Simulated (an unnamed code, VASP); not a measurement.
TaN in VASP and in the unnamed code

```
Ta N
1.0
     2.90690    0.00000    0.00000
    -1.45345    2.51745    0.00000
     0.00000    0.00000    2.85087
Ta N
1 1
Direct
  0.33333 0.66667 0.50000
  0.00000 0.00000 0.00000
```

Alike in both runs: functional LDA; k mesh 18 × 18 × 14; occupations fermi-dirac, width 0.15 eV; no spin polarisation.

The unnamed code relaxed the structure, and its values are those at the end. VASP's run is a single point on that final structure, the one shown.

|  | VASP | unnamed code |
| --- | --- | --- |
| version | VASP 6.6.1 | unnamed code |
| potentials or method | VASP PAW LDA potentials, release 64 (Ta_pv, N) | scalar-relativistic, plane waves, PAW |
| plane-wave cutoff (eV) | 600 | 420 |
| valence electrons in the cell | 16 | 18 |

The unnamed code gave:

```
gap on the k mesh at the Fermi level (eV) : none
pressure (GPa)                            : 0.0
```

Problem. Which values does VASP return?

Solution. gap on the k mesh at the Fermi level (eV): none; pressure (GPa): 2.0.

LDA's correlation is that of Perdew and Zunger in VASP and of Perdew and Wang (1992) in the unnamed code. A gap of «none» marks a metal or a gap that the smearing closes. VASP's potentials hold 16 valence electrons a cell and the unnamed code's 18, so a difference there can come from the potentials and not from the codes.

Neither program's run includes spin-orbit coupling.

Cost of the runs:

|  | VASP | unnamed code |
| --- | --- | --- |
| wall time | not given | 31 s |
| run on | 1 core | 1 thread |
| processor | Intel Xeon 8259CL | Arm Neoverse V2 |
| launch command | `mpirun -np 1 vasp_std > vasp.out` | `dft run input.yaml --threads 1 --pin off --max-ram 3072MiB --backend cpu --events-out ev --progress --plain --runs-dir out` |

Each run was timed once on a host shared with other jobs, which can slow it. The unnamed code's time covers its whole relaxation, of 4 steps. The unnamed code was a development build. These times show the scale of the cost.
